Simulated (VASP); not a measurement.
# GaAs (R3m) in VASP: notebook, part 2 of 3

VASP 6.6.1. The steps go on from the part before.

### 3 Relaxation of the atoms, PBEsol (strained cell)

INCAR reads:

```
PREC = Accurate
ENCUT = 450
EDIFF = 1E-7
ISMEAR = 0
SIGMA = 0.02
LREAL = F
LASPH = T
NELM = 120
ALGO = Normal
ISIF = 2
LWAVE = F
LCHARG = F
GGA = PS
IBRION = 2
NSW = 60
EDIFFG = -0.002
GGA_COMPAT = F
NELMIN = 4
```

KPOINTS reads:

```
regular mesh
0
Gamma
  9 9 9
```

POSCAR reads:

```
GaAs
1.0
    0.0439498094      2.8641337710      2.8641337710
    2.8641337710      0.0439498094      2.8641337710
    2.8641337710      2.8641337710      0.0439498094
Ga As
1 1
Direct
    0.0010573347      0.0010573347      0.0010573347
    0.2489426653      0.2489426653      0.2489426653
```

Potentials or basis: VASP PAW PBE potentials, release 64 (Ga_d, As).

On the command line:

```bash
cat potpaw_PBE.64/Ga_d/POTCAR potpaw_PBE.64/As/POTCAR > POTCAR
mpirun -np 1 vasp_std > vasp.out
```

OUTCAR:

```text
PREC = Accurate
   ENCUT = 450
   EDIFF = 1E-7
   ISMEAR = 0
   LREAL = F
   LASPH = T
   NELM = 120
   ISIF = 2
   GGA = PS
   IBRION = 2
   NSW = 60
   EDIFFG = -0.002
   NELMIN = 4

 ion  position               nearest neighbor table
   1  0.001  0.001  0.001-   2 2.46   2 2.46   2 2.46   2 2.48
   2  0.249  0.249  0.249-   1 2.46   1 2.46   1 2.46   1 2.48

  LATTYP: Found a trigonal (rhomboedric) cell.
 ALAT       =     4.0507352545
 COS(alpha) =     0.5152842213

  Lattice vectors:

 A1 = (   0.0439498094,   2.8641337710,   2.8641337710)
 A2 = (   2.8641337710,   0.0439498094,   2.8641337710)
 A3 = (   2.8641337710,   2.8641337710,   0.0439498094)

Analysis of symmetry for initial positions (statically):
=====================================================================
 Subroutine PRICEL returns:
 Original cell was already a primitive cell.

 Routine SETGRP: Setting up the symmetry group for a
 trigonal (rhombohedral) supercell.

 Subroutine GETGRP returns: Found  6 space group operations
 (whereof  6 operations were pure point group operations)
 out of a pool of 12 trial point group operations.

The static configuration has the point symmetry C_3v.

Analysis of symmetry for dynamics (positions and initial velocities):
=====================================================================
 Subroutine PRICEL returns:
 Original cell was already a primitive cell.

 Routine SETGRP: Setting up the symmetry group for a
 trigonal (rhombohedral) supercell.

 Subroutine GETGRP returns: Found  6 space group operations
 (whereof  6 operations were pure point group operations)
 out of a pool of 12 trial point group operations.

The dynamic configuration has the point symmetry C_3v.

 Subroutine INISYM returns: Found  6 space group operations
 (whereof  6 operations are pure point group operations),
 and found     1 'primitive' translations

----------------------------------------------------------------------------------------

                                     Primitive cell

  volume of cell :      45.9090

  direct lattice vectors                    reciprocal lattice vectors
     0.043949809  2.864133771  2.864133771    -0.178643315  0.175943482  0.175943482
     2.864133771  0.043949809  2.864133771     0.175943482 -0.178643315  0.175943482
     2.864133771  2.864133771  0.043949809     0.175943482  0.175943482 -0.178643315

  length of vectors
     4.050735255  4.050735255  4.050735255     0.306309732  0.306309732  0.306309732

  position of ions in fractional coordinates (direct lattice)
     0.001057335  0.001057335  0.001057335
     0.248942665  0.248942665  0.248942665

  ion indices of the primitive-cell ions
   primitive index   ion index
                 1           1
                 2           2

----------------------------------------------------------------------------------------

 KPOINTS: regular mesh

Automatic generation of k-mesh.
 Grid dimensions read from file:
 generate k-points for:    9    9    9

[... 46 lines left out ...]
   number of dos      NEDOS =    301   number of ions     NIONS =      2
   total plane-waves  NPLWV =  21952
   dimension x,y,z NGX =    28 NGY =   28 NGZ =   28
   dimension x,y,z NGXF=    56 NGYF=   56 NGZF=   56
   ions per type =               1   1
   NGX,Y,Z   is equivalent  to a cutoff of  11.49, 11.49, 11.49 a.u.
   NGXF,Y,Z  is equivalent  to a cutoff of  22.98, 22.98, 22.98 a.u.
 SYSTEM =  unknown system
   PREC   = accura    normal or accurate (medium, high low for compatibility)
   ISTART =      0    job   : 0-new  1-cont  2-samecut
   ICHARG =      2    charge: 1-file 2-atom 10-const
   ISPIN  =      1    spin polarized calculation?
   LNONCOLLINEAR =      F non collinear calculations
   LSORBIT =      F    spin-orbit coupling
   LASPH  =      T    aspherical Exc in radial PAW
   ENCUT  =  450.0 eV  33.07 Ry    5.75 a.u.   7.01  7.01  7.01*2*pi/ulx,y,z
   NELM   =    120;   NELMIN=  4; NELMDL= -5     # of ELM steps
   EDIFF  = 0.1E-06   stopping-criterion for ELM
   LREAL  =      F    real-space projection
   EDIFFG = -.2E-02   stopping-criterion for IOM
   NSW    =     60    number of steps for IOM
   IBRION =      2    ionic relax: 0-MD 1-quasi-New 2-CG
   NFREE  =      1    steps in history (QN), initial steepest desc. (CG)
   ISIF   =      2    stress and relaxation
   ISYM   =      2    0-nonsym 1-usesym 2-fastsym
   POTIM  = 0.5000    time-step for ionic-motion
   TEBEG  =    0.0;   TEEND  =   0.0 temperature during run
   PSTRESS=    0.0 pullay stress
   NELECT =      18.0000    total number of electrons
   NUPDOWN=      -1.0000    fix difference up-down
   EMIN   =  10.00;   EMAX   =-10.00  energy-range for DOS
   EFERMI =   0.00;   METHOD = LEGACY
   ISMEAR =     0;   SIGMA  =   0.02  broadening in eV -4-tet -1-fermi 0-gaus
   EFERMI_NEDOS =   21; number of points for ismear=-14 and -15
   IALGO  =     38    algorithm
   IMIX   =      4    mixing-type and parameters
     AMIX     =   0.40;   BMIX     =  1.00
     AMIX_MAG =   1.60;   BMIX_MAG =  1.00
  volume/ion in A,a.u.               =      22.95       154.90
  Fermi-wavevector in a.u.,A,eV,Ry     =   1.198211  2.264290 19.534001  1.435709
  Thomas-Fermi vector in A             =   2.334105
   LORBIT       =      0    0 simple, 1 ext, 2 COOP (PROOUT), +10 PAW based schemes
   GGA     = PS    functional components
   LHFCALC =     F    Hartree Fock is set to
   AEXX    =    0.0000 exact exchange contribution
   IVDW    =     0    specifies the selected vdW correction
   LEPSILON=     F    determine dielectric tensor
   LRPA    =     F    only Hartree local field effects (RPA)
 conjugate gradient relaxation of ions
 non-spin polarized calculation
 Gauss-broadening in eV      SIGMA  =   0.02
  energy-cutoff  :      450.00
  volume of cell :       45.91
 maximum number of plane-waves:      1007
   NGX = 13   NGY = 13   NGZ = 13

--------------------------------------- Ionic step        1  -------------------------------------------

 number of electron      17.9999994 magnetization

 Free energy of the ion-electron system (eV)
  ---------------------------------------------------
  ext. energy  EPLUGINS =         0.00000000
  ---------------------------------------------------
  free energy    TOTEN  =        -9.08291036 eV

  energy without entropy =       -9.08291036  energy(sigma->0) =       -9.08291036

------------------------ aborting loop because EDIFF is reached ----------------------------------------

  FORCE on cell =-STRESS in cart. coord.  units (eV):
  Direction    XX          YY          ZZ          XY          YZ          ZX
  --------------------------------------------------------------------------------------
  -------------------------------------------------------------------------------------
  Total       -0.2368788     -0.2368788     -0.2368788     -0.2363956     -0.2363956     -0.2363956
  in kB       -8.2668334     -8.2668334     -8.2668334     -8.2499723     -8.2499723     -8.2499723
  external PRESSURE =      -8.2668334 kB  Pullay stress =       0.0000000 kB
[... 59 lines left out ...]
--------------------------------------- Ionic step        3  -------------------------------------------

 number of electron      17.9999995 magnetization

 Free energy of the ion-electron system (eV)
  ---------------------------------------------------
  ext. energy  EPLUGINS =         0.00000000
  ---------------------------------------------------
  free energy    TOTEN  =        -9.08292150 eV

  energy without entropy =       -9.08292150  energy(sigma->0) =       -9.08292150

 E-fermi :   3.8107     XC(G=0):  -9.7016

 val. band max:        3.7151416161   @ k =   0.0000   0.0000   0.0000
 cond. band min:       3.9819676961   @ k =   0.0000   0.0000   0.0000
 fundamental gap:      0.2668260800
 Fermi energy:         3.8106599786

 k-point     1 :       0.0000    0.0000    0.0000
  band No.  band energies     occupation
      1     -11.0914      2.00000
      2     -11.0914      2.00000
      3     -11.0910      2.00000
      4     -11.0152      2.00000
      5     -11.0152      2.00000
      6      -8.9820      2.00000
      7       3.5307      2.00000
      8       3.7151      2.00000
      9       3.7151      2.00000
     10       3.9820      0.00000
     11       7.1975      0.00000
     12       7.4275      0.00000
     13       7.4275      0.00000
[... 354 lines left out ...]
  band No.  band energies     occupation
      1     -11.1959      2.00000
      2     -11.0471      2.00000
      3     -11.0448      2.00000
      4     -11.0387      2.00000
      5     -11.0032      2.00000
      6      -6.6741      2.00000
      7      -2.9174      2.00000
      8       0.9801      2.00000
      9       1.1532      2.00000
     10       4.9633      0.00000
     11       5.4378      0.00000
     12      13.2226      0.00000
     13      13.2489      0.00000

 [... further k-points ...]
[... 5 lines left out ...]
  --------------------------------------------------------------------------------------
  -------------------------------------------------------------------------------------
  Total       -0.2321392     -0.2321392     -0.2321392     -0.2419869     -0.2419869     -0.2419869
  in kB       -8.1014285     -8.1014285     -8.1014285     -8.4451009     -8.4451009     -8.4451009
  external PRESSURE =      -8.1014285 kB  Pullay stress =       0.0000000 kB
[... 17 lines left out ...]
  FREE ENERGIE OF THE ION-ELECTRON SYSTEM (eV)
  ---------------------------------------------------
  free  energy   TOTEN  =        -9.0829215022 eV

  energy  without entropy=       -9.0829215022  energy(sigma->0) =       -9.08292150

 reached required accuracy - stopping structural energy minimisation
```

OSZICAR:

```text
N       E                     dE             d eps       ncg     rms          rms(c)
DAV:   1     0.747943633492E+02    0.74794E+02   -0.86363E+03  2274   0.176E+03
DAV:   2    -0.349073615978E+01   -0.78285E+02   -0.75617E+02  2430   0.304E+02
DAV:   3    -0.918516281101E+01   -0.56944E+01   -0.56456E+01  2750   0.716E+01
[... 16 lines left out ...]
       N       E                     dE             d eps       ncg     rms          rms(c)
DAV:   1    -0.908292136843E+01   -0.21935E-06   -0.65472E-05  2415   0.665E-02    0.775E-04
DAV:   2    -0.908292149786E+01   -0.12943E-06   -0.13306E-06  2795   0.113E-02    0.310E-04
DAV:   3    -0.908292149990E+01   -0.20418E-08   -0.17340E-08  1260   0.149E-03    0.178E-04
DAV:   4    -0.908292150217E+01   -0.22651E-08   -0.44388E-09  1140   0.900E-04
   3 F= -.90829215E+01 E0= -.90829215E+01  d E =-.111381E-04
```

CONTCAR:

```text
GaAs
   1.00000000000000
     0.0439498094000000    2.8641337710000001    2.8641337710000001
     2.8641337710000001    0.0439498094000000    2.8641337710000001
     2.8641337710000001    2.8641337710000001    0.0439498094000000
  Ga              As
     1     1
Direct
     0.0009791962056336    0.0009791962056336    0.0009791962056336
     0.2490208037943664    0.2490208037943664    0.2490208037943664

  0.00000000E+00  0.00000000E+00  0.00000000E+00
  0.00000000E+00  0.00000000E+00  0.00000000E+00
```

Run time: 2 min. Hardware: 1 thread of Oxide Virtual Turin-like, shared host; peak memory 0.15 GiB.

What came out:

| Quantity | Value |
| --- | --- |
| Free energy | -9.0829 eV |
| Energy gained by relaxing | 0.0 meV/atom |
| Ionic steps | 3 |
| Pressure after relaxing | -0.8 GPa |
| Band gap on the k mesh | 0.27 eV |

Stress tensor (GPa, compression positive):
```
-0.81 -0.84 -0.84
-0.84 -0.81 -0.84
-0.84 -0.84 -0.81
```

Final structure:
```yaml
crystal:
  lattice:
    - [0.04395, 2.86413, 2.86413]
    - [2.86413, 0.04395, 2.86413]
    - [2.86413, 2.86413, 0.04395]
  atoms:
    - { symbol: Ga, position: [0.00098, 0.00098, 0.00098] }
    - { symbol: As, position: [0.24902, 0.24902, 0.24902] }
```

Caveat: the cell differs from its parent crystal (strained cell); semilocal functionals underestimate gaps, and a narrow one can read as zero; the PAW data sets were made with another functional, which shifts forces and pressure a little.

(Part 2 of 3 ends here.)
